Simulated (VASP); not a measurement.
# Si (Fd-3m) in VASP: further runs, part 2 of 3

VASP 6.6.1. Earlier steps stand in the parts before.

### 3 Single point, PBE

This run uses another cell than the first one, of 17.42 Å³/atom.

INCAR

```
PREC     = Accurate       # precision mode
ENCUT    = 520            # plane-wave cutoff, eV
EDIFF    = 1E-6           # SCF threshold, eV
ISMEAR   = 1              # smearing method
SIGMA    = 0.05           # smearing width, eV
LREAL    = F              # projectors in reciprocal space
LASPH    = T              # aspherical terms in the spheres
NELM     = 100            # most SCF steps
ALGO     = Normal         # electronic algorithm
ISIF     = 2              # what is computed and relaxed
LWAVE    = F              # write WAVECAR
LCHARG   = F              # write CHGCAR
GGA      = PE             # functional
NBANDS   = 11             # bands
```

KPOINTS

```
Automatic mesh
0
Gamma
  15 15 15
```

POSCAR

```
Si
1.0
    0.0000000000      2.5924071365      2.5924071365
    2.5924071365      0.0000000000      2.5924071365
    2.5924071365      2.5924071365      0.0000000000
Si
2
Direct
    0.0000000000      0.0000000000      0.0000000000
    0.2500000000      0.2500000000      0.2500000000
```

Potentials or basis: VASP PAW PBE potentials, release 64 (Si).

Command:

```bash
$ cat potpaw_PBE.64/Si/POTCAR > POTCAR
$ mpirun -np 1 vasp_std > vasp.out
```

OUTCAR:

```text
PREC = Accurate
   ENCUT = 520
   EDIFF = 1E-6
   ISMEAR = 1
   LREAL = F
   LASPH = T
   NELM = 100
   ISIF = 2
   GGA = PE

 ion  position               nearest neighbor table
   1  0.000  0.000  0.000-   2 2.25   2 2.25   2 2.25   2 2.25
   2  0.250  0.250  0.250-   1 2.25   1 2.25   1 2.25   1 2.25

  LATTYP: Found a face centered cubic cell.
 ALAT       =     5.1848142730

  Lattice vectors:

 A1 = (   0.0000000000,   2.5924071365,   2.5924071365)
 A2 = (   2.5924071365,   0.0000000000,   2.5924071365)
 A3 = (   2.5924071365,   2.5924071365,   0.0000000000)

Analysis of symmetry for initial positions (statically):
=====================================================================
 Subroutine PRICEL returns:
 Original cell was already a primitive cell.

 Routine SETGRP: Setting up the symmetry group for a
 face centered cubic supercell.

 Subroutine GETGRP returns: Found 48 space group operations
 (whereof 24 operations were pure point group operations)
 out of a pool of 48 trial point group operations.

The static configuration has the point symmetry T_d .
 The point group associated with its full space group is O_h .

Analysis of symmetry for dynamics (positions and initial velocities):
=====================================================================
 Subroutine PRICEL returns:
 Original cell was already a primitive cell.

 Routine SETGRP: Setting up the symmetry group for a
 face centered cubic supercell.

 Subroutine GETGRP returns: Found 48 space group operations
 (whereof 24 operations were pure point group operations)
 out of a pool of 48 trial point group operations.

The dynamic configuration has the point symmetry T_d .
 The point group associated with its full space group is O_h .

 Subroutine INISYM returns: Found 48 space group operations
 (whereof 24 operations are pure point group operations),
 and found     1 'primitive' translations

----------------------------------------------------------------------------------------

                                     Primitive cell

  volume of cell :      34.8449

[... 117 lines left out ...]
   LEPSILON=     F    determine dielectric tensor
   LRPA    =     F    only Hartree local field effects (RPA)
 non-spin polarized calculation
 Methfessel and Paxton  Order N= 1 SIGMA  =   0.05
  energy-cutoff  :      520.00
  volume of cell :       34.84
 maximum number of plane-waves:       955
   NGX = 13   NGY = 13   NGZ = 13

 number of electron       8.0000000 magnetization

 Free energy of the ion-electron system (eV)
  ---------------------------------------------------
  ext. energy  EPLUGINS =         0.00000000
  ---------------------------------------------------
  free energy    TOTEN  =       -10.52268914 eV

  energy without entropy =      -10.52269415  energy(sigma->0) =      -10.52269081

 E-fermi :   7.3636     XC(G=0):  -9.9633

 val. band max:        7.3248896179   @ k =   0.0000   0.0000   0.0000
 cond. band min:       7.6322507443   @ k =   0.4000   0.4000   0.0000
 fundamental gap:      0.3073611264
 Fermi energy:         7.3636379921

 k-point     1 :       0.0000    0.0000    0.0000
  band No.  band energies     occupation
      1      -5.6491      2.00000
      2       7.3249      1.96673
      3       7.3249      1.96673
      4       7.3249      1.96673
      5       9.9345      0.00000
      6       9.9345      0.00000
      7       9.9345      0.00000
      8      12.3747      0.00000
      9      15.0986      0.00000
     10      15.0986      0.00000
     11      15.8683      0.00000
[... 309 lines left out ...]
 k-point    24 :       0.2000    0.1333    0.0000
  band No.  band energies     occupation
      1      -5.0621      2.00000
      2       4.9338      2.00000
      3       5.9649      2.00000
      4       6.1238      2.00000
      5       9.2094      0.00000
      6      11.6778      0.00000
      7      11.9082      0.00000
      8      12.1111      0.00000
      9      15.2355      0.00000
     10      15.5753      0.00000
     11      17.9049      0.00000

 [... further k-points ...]

------------------------ aborting loop because EDIFF is reached ----------------------------------------

  FORCE on cell =-STRESS in cart. coord.  units (eV):
  Direction    XX          YY          ZZ          XY          YZ          ZX
  --------------------------------------------------------------------------------------
  -------------------------------------------------------------------------------------
  Total        4.3279898      4.3279898      4.3279898      0.0000000      0.0000000     -0.0000000
  in kB      199.0018849    199.0018849    199.0018849      0.0000000      0.0000000     -0.0000000
  external PRESSURE =     199.0018849 kB  Pullay stress =       0.0000000 kB

 VOLUME and BASIS-vectors are now :
 -----------------------------------------------------------------------------
  energy-cutoff  :      520.00
  volume of cell :       34.84
      direct lattice vectors                 reciprocal lattice vectors
     0.000000000  2.592407136  2.592407136    -0.192870940  0.192870940  0.192870940
     2.592407136  0.000000000  2.592407136     0.192870940 -0.192870940  0.192870940
     2.592407136  2.592407136  0.000000000     0.192870940  0.192870940 -0.192870940

 POSITION                                       TOTAL-FORCE (eV/Angst)
 -----------------------------------------------------------------------------------
      0.00000      0.00000      0.00000         0.000000      0.000000      0.000000
      1.29620      1.29620      1.29620        -0.000000     -0.000000     -0.000000
 -----------------------------------------------------------------------------------
    total drift:                                0.000000      0.000000     -0.000000

  FREE ENERGIE OF THE ION-ELECTRON SYSTEM (eV)
  ---------------------------------------------------
  free  energy   TOTEN  =       -10.5226891407 eV

  energy  without entropy=      -10.5226941544  energy(sigma->0) =      -10.52269081
```

OSZICAR:

```text
N       E                     dE             d eps       ncg     rms          rms(c)
DAV:   1     0.671242766869E+01    0.67124E+01   -0.32951E+03  2640   0.571E+02
DAV:   2    -0.102667238928E+02   -0.16979E+02   -0.16053E+02  3447   0.858E+01
DAV:   3    -0.107934786394E+02   -0.52675E+00   -0.52516E+00  3364   0.127E+01
DAV:   4    -0.107971522471E+02   -0.36736E-02   -0.36730E-02  3116   0.134E+00
DAV:   5    -0.107971830685E+02   -0.30821E-04   -0.30820E-04  3391   0.115E-01    0.584E+00
DAV:   6    -0.106025776727E+02    0.19461E+00   -0.12341E-01  2952   0.144E+00    0.361E+00
DAV:   7    -0.105214259862E+02    0.81152E-01   -0.21209E-01  2969   0.201E+00    0.360E-01
DAV:   8    -0.105225134974E+02   -0.10875E-02   -0.79506E-03  3024   0.499E-01    0.960E-02
DAV:   9    -0.105226642814E+02   -0.15078E-03   -0.14154E-04  3316   0.796E-02    0.698E-02
DAV:  10    -0.105226892919E+02   -0.25010E-04   -0.23162E-05  3073   0.279E-02    0.130E-02
DAV:  11    -0.105226891407E+02    0.15121E-06   -0.19133E-06  3228   0.720E-03
   1 F= -.10522689E+02 E0= -.10522691E+02  d E =0.501368E-05
```

stdout:

```text
POSCAR found type information on POSCAR Si
 POSCAR found :  1 types and       2 ions
 scaLAPACK will be used
 LDA part: xc-table for (Slater+PW92), standard interpolation
 POSCAR, INCAR and KPOINTS ok, starting setup
 FFT: planning ... GRIDC
 FFT: planning ... GRID_SOFT
 FFT: planning ... GRID
 WAVECAR not read
 entering main loop
```

It took 28 s on 1 thread of AMD EPYC 7R13 (Zen 3), shared host; peak memory 0.14 GiB.

What came out:

```
Free energy            : -10.5227 eV
Pressure               : 19.9 GPa
Band gap on the k mesh : 0.31 eV (least direct gap 2.61 eV)
```

Levels at points of the mesh, in eV from the valence-band top:
| k point | band 1 | band 2 | band 3 | band 4 | band 5 | band 6 | band 7 | band 8 |
| --- | --- | --- | --- | --- | --- | --- | --- | --- |
| (0.00, 0.00, 0.00) | -12.97 | 0.00 | 0.00 | 0.00 | 2.61 | 2.61 | 2.61 | 5.05 |

Caveat: the cell stands under pressure; an odd mesh through Γ misses points on the zone boundary, where band edges can lie.

### 4 Single point, PBE

This run uses another cell than the first one, of 18.65 Å³/atom.

INCAR

```
PREC = Accurate
ENCUT = 520
EDIFF = 1E-6
ISMEAR = 1
SIGMA = 0.05
LREAL = False
LASPH = True
NELM = 100
ALGO = Normal
ISIF = 2
LWAVE = False
LCHARG = True
GGA = PE
LELF = True
LVHAR = True
NBANDS = 11
```

KPOINTS is that of step 3.

POSCAR

```
Si
1.0
    0.0000000000      2.6520208379      2.6520208379
    2.6520208379      0.0000000000      2.6520208379
    2.6520208379      2.6520208379      0.0000000000
Si
2
Direct
    0.0000000000      0.0000000000      0.0000000000
    0.2500000000      0.2500000000      0.2500000000
```

Potentials or basis: VASP PAW PBE potentials, release 64 (Si).

Command:

```bash
$ cat potpaw_PBE.64/Si/POTCAR > POTCAR
$ mpirun -np 1 vasp_std > vasp.out
```

OUTCAR:

```text
PREC = Accurate
   ENCUT = 520
   EDIFF = 1E-6
   ISMEAR = 1
   LREAL = False
   LASPH = True
   NELM = 100
   ISIF = 2
   GGA = PE

 ion  position               nearest neighbor table
   1  0.000  0.000  0.000-   2 2.30   2 2.30   2 2.30   2 2.30
   2  0.250  0.250  0.250-   1 2.30   1 2.30   1 2.30   1 2.30

  LATTYP: Found a face centered cubic cell.
 ALAT       =     5.3040416758

  Lattice vectors:

 A1 = (   0.0000000000,   2.6520208379,   2.6520208379)
[... 523 lines left out ...]

------------------------ aborting loop because EDIFF is reached ----------------------------------------

  FORCE on cell =-STRESS in cart. coord.  units (eV):
  Direction    XX          YY          ZZ          XY          YZ          ZX
  --------------------------------------------------------------------------------------
  -------------------------------------------------------------------------------------
  Total        2.3075225      2.3075225      2.3075225      0.0000000      0.0000000      0.0000000
  in kB       99.1050400     99.1050400     99.1050400      0.0000000      0.0000000      0.0000000
  external PRESSURE =      99.1050400 kB  Pullay stress =       0.0000000 kB

 VOLUME and BASIS-vectors are now :
 -----------------------------------------------------------------------------
  energy-cutoff  :      520.00
  volume of cell :       37.30
      direct lattice vectors                 reciprocal lattice vectors
     0.000000000  2.652020838  2.652020838    -0.188535472  0.188535472  0.188535472
     2.652020838  0.000000000  2.652020838     0.188535472 -0.188535472  0.188535472
     2.652020838  2.652020838  0.000000000     0.188535472  0.188535472 -0.188535472

 POSITION                                       TOTAL-FORCE (eV/Angst)
 -----------------------------------------------------------------------------------
      0.00000      0.00000      0.00000        -0.000000     -0.000000     -0.000000
      1.32601      1.32601      1.32601         0.000000      0.000000      0.000000
 -----------------------------------------------------------------------------------
    total drift:                                0.000000      0.000000     -0.000000

  FREE ENERGIE OF THE ION-ELECTRON SYSTEM (eV)
  ---------------------------------------------------
  free  energy   TOTEN  =       -10.7475184543 eV

  energy  without entropy=      -10.7475233897  energy(sigma->0) =      -10.74752010
```

stdout:

```text
POSCAR found type information on POSCAR Si
 POSCAR found :  1 types and       2 ions
 scaLAPACK will be used
 LDA part: xc-table for (Slater+PW92), standard interpolation
 POSCAR, INCAR and KPOINTS ok, starting setup
 FFT: planning ... GRIDC
 FFT: planning ... GRID_SOFT
 FFT: planning ... GRID
 WAVECAR not read
 entering main loop
```

Wall time 29 s (1 thread of AMD EPYC 7R13 (Zen 3), shared host); peak memory 0.14 GiB.

Results:

```
Free energy            : -10.7475 eV
Pressure               : 9.9 GPa
Band gap on the k mesh : 0.45 eV (least direct gap 2.59 eV)
```

Caveat: the cell stands under pressure; an odd mesh through Γ misses points on the zone boundary, where band edges can lie.

(Part 2 of 3 ends here.)
